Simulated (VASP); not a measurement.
# KCo3N: single point with PBE

Crystal: KCo3N.

```
N Co K
1.0
     2.15641    3.19731    1.03963
     2.28136   -2.09590    2.28286
     2.48117   -0.62836   -2.96868
N Co K
1 3 1
Direct
  0.20675 0.19253 0.35036
  0.69616 0.10366 0.34235
  0.21018 0.57996 0.34945
  0.21271 0.07939 0.86643
  0.69109 0.59374 0.83703
```

| Property | Result |
| --- | --- |
| Program | VASP 6.6.1 |
| Task | single point |
| Functional | PBE |
| Potentials or basis | VASP PAW PBE potentials, release 64 (N, Co, K_sv) |
| Cutoff | 600 eV |
| k mesh | 2 × 2 × 2, shifted |
| Occupations | fermi-dirac, width 0.15 eV |
| Spin | collinear spin, ferrimagnetic start |
| Starting moments | [0.0, 3.0, -3.0, 3.0, 0.0] μB |

```json
{
  "Pressure": "17.7 GPa",
  "Largest force": "12.093 eV/Å",
  "Band gap on the k mesh": "0.38 eV (least direct gap 0.47 eV)",
  "Net moment": "0.77 μB per cell",
  "Site moments": "N -0.01; Co +0.37, +0.17, +0.33; K -0.02 μB",
  "Valence electrons inside the program's atomic spheres": "N 3.73; Co 8.18, 8.85, 8.20; K 7.80"
}
```

Forces in eV/Å, atoms in the order of the input:
```
N   -7.159  6.403 -7.348
Co   0.132  0.554 -0.219
Co   6.688 -6.731  6.918
Co  -0.079 -0.807  0.590
K    0.418  0.581  0.059
```

Stress tensor (GPa, compression positive):
```
 16.64 -16.44  15.82
-16.44  17.48 -15.78
 15.82 -15.78  19.00
```

Levels at points of the mesh, in eV from the valence-band top:
Spin up:
```tsv
k point	band 19	band 20	band 21	band 22	band 23	band 24
(0.25, 0.25, 0.25)	-0.47	-0.41	0.00	0.79	0.97	2.92
```
Spin down:
| k point | band 16 | band 17 | band 18 | band 19 | band 20 | band 21 | band 22 | band 23 | band 24 | band 25 |
| --- | --- | --- | --- | --- | --- | --- | --- | --- | --- | --- |
| (0.25, 0.25, 0.25) | -0.75 | -0.65 | -0.40 | -0.27 | -0.19 | 0.47 | 1.04 | 1.20 | 2.97 | 4.22 |

It used 39 s of CPU time on 1 thread of Intel(R) Xeon(R) Processor (Emerald Rapids), with other jobs on the host.

Caveat: the k points lie up to 0.82 Å⁻¹ apart, too coarse for converged energies, forces and pressures; a shifted mesh leaves out Γ, where band edges can lie; forces of over 1 eV/Å act on the atoms, so gaps and moduli don't describe the material at rest. A k mesh can miss the band edges.
